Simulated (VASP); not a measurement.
**SiNi2: relaxation of shape and atoms at fixed volume with PBEsol**

Crystal: SiNi2.

```
CELL_PARAMETERS angstrom
3.82939 0.00000 0.00000
-1.91469 3.31635 0.00000
0.00000 0.00000 4.86732
ATOMIC_POSITIONS crystal
Si 0.33333 0.66667 0.75000
Si 0.66667 0.33333 0.25000
Ni 0.00000 0.00000 0.00000
Ni 0.00000 0.00000 0.50000
Ni 0.33333 0.66667 0.25000
Ni 0.66667 0.33333 0.75000
```

```json
{"Program": "VASP 6.6.1", "Task": "relaxation of shape and atoms at fixed volume", "Functional": "PBEsol", "Potentials or basis": "VASP PAW PBE potentials, release 64 (Si, Ni)", "Cutoff": "600 eV", "k mesh": "12 × 12 × 8", "Occupations": "gaussian, width 0.1 eV", "Spin": "no spin polarisation", "Dipole correction": "no", "Further INCAR settings": "ALGO = Fast; EDIFF = 1e-07; IBRION = 2; EDIFFG = -0.01; NSW = 50; ISIF = 4"}
```

```json
{
  "Energy gained by relaxing": "0.1 meV/atom",
  "Ionic steps": "2",
  "Pressure after relaxing": "7.5 GPa",
  "Band gap on the k mesh": "zero (bands 24 and 25 overlap by 3.50 eV)"
}
```

Step by step:
| step | energy change (eV) | largest force (eV/Å) | pressure (GPa) | volume (Å³) |
| --- | --- | --- | --- | --- |
| 1 | 0.0000 | 0.0000 | 7.60 | 61.81 |
| 2 | -0.0008 | 0.0000 | 7.48 | 61.81 |

Final structure:
```
CELL_PARAMETERS angstrom
3.83496 0.00000 0.00000
-1.91748 3.32118 0.00000
0.00000 0.00000 4.85317
ATOMIC_POSITIONS crystal
Si 0.33333 0.66667 0.75000
Si 0.66667 0.33333 0.25000
Ni 0.00000 0.00000 0.00000
Ni 0.00000 0.00000 0.50000
Ni 0.33333 0.66667 0.25000
Ni 0.66667 0.33333 0.75000
```

Levels at points of the mesh, in eV from the Fermi level:
```
           k point  band 20  band 21  band 22  band 23  band 24  band 25  band 26  band 27  band 28
(0.00, 0.00, 0.00)    -1.35    -0.68    -0.68     0.16     2.76     2.76     2.87     2.95     3.38
(0.50, 0.00, 0.00)    -1.60    -1.42    -1.30    -1.09    -0.74    -0.59     1.33     1.92     3.10
(0.00, 0.00, 0.50)    -1.34    -1.34    -1.34     2.37     2.37     3.40     3.40     3.40     3.40
(0.50, 0.00, 0.50)    -1.82    -1.35    -1.35    -0.97    -0.97     1.00     1.00     3.06     3.06
```

Run time: 3.5 min on 1 thread of Intel(R) Xeon(R) Platinum 8559C (Emerald Rapids), on a shared host, peak memory 0.31 GiB.

Caveat: the PAW data sets were made with another functional, which shifts forces and pressure a little. Spin polarisation is off, so any magnetic state and its effect on volume and gap are missing.
